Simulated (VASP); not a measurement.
Write the native input for VASP 6.6.1 that does the following.

* Task: single point
* Functional: PBEsol
* Potentials or basis: VASP PAW PBE potentials, release 64 (Si, Ni)
* Cutoff: 520 eV
* k mesh: 10 × 10 × 10
* Occupations: gaussian, width 0.15 eV
* Spin: no spin polarisation
* Dipole correction: no
* Further INCAR settings: ALGO = Normal; EDIFF = 1e-06; NBANDS = 38

The structure of SiNi lies in POSCAR:

```
SiNi
1.0
    4.4679769961      0.0000000000      0.0335098275
    0.0000000000      4.4679769961      0.0000000000
    0.0335098275      0.0000000000      4.4679769961
Si Ni
4 4
Direct
    0.8464645287      0.8464645287      0.8464645287
    0.6535354713      0.1535354713      0.3464645287
    0.3464645287      0.6535354713      0.1535354713
    0.1535354713      0.3464645287      0.6535354713
    0.1489904887      0.1489904887      0.1489904887
    0.3510095113      0.8510095113      0.6489904887
    0.6489904887      0.3510095113      0.8510095113
    0.8510095113      0.6489904887      0.3510095113
```

This cell differs from its parent crystal: strain +0.0150 x Voigt [0, 0, 0, 0, 1, 0].

These files were run (other wordings do the same):

INCAR

```
SYSTEM = SiNi
  PREC = Accurate
  ENCUT = 520
  EDIFF = 1E-6
  ISMEAR = 0
  SIGMA = 0.15
  LREAL = .FALSE.
  LASPH = .TRUE.
  NELM = 80
  ALGO = Normal
  ISIF = 2
  LWAVE = .FALSE.
  LCHARG = .FALSE.
  GGA = PS
  NBANDS = 38
```

KPOINTS

```
regular mesh
0
G
  10 10 10
  0 0 0
```

Potentials or basis: VASP PAW PBE potentials, release 64 (Si, Ni).

The run is started by

```console
$ cat potpaw_PBE.64/Si/POTCAR potpaw_PBE.64/Ni/POTCAR > POTCAR
$ mpirun -np 1 vasp_std > vasp.out
```

It gave:

```yaml
Pressure: 0.3 GPa
Largest_force: 0.040 eV/Å
Band_gap_on_the_k_mesh: zero (bands 28 and 29 overlap by 1.27 eV)
```

Caveat: the cell differs from its parent crystal (strain +0.0150 x Voigt [0, 0, 0, 0, 1, 0]); the PAW data sets were made with another functional, which shifts forces and pressure a little.

Wall time 16 min on 1 thread of Intel(R) Xeon(R) Platinum 8175M CPU @ 2.50GHz (Skylake/Cascade Lake), with other jobs on the host, peak memory 0.8 GiB.
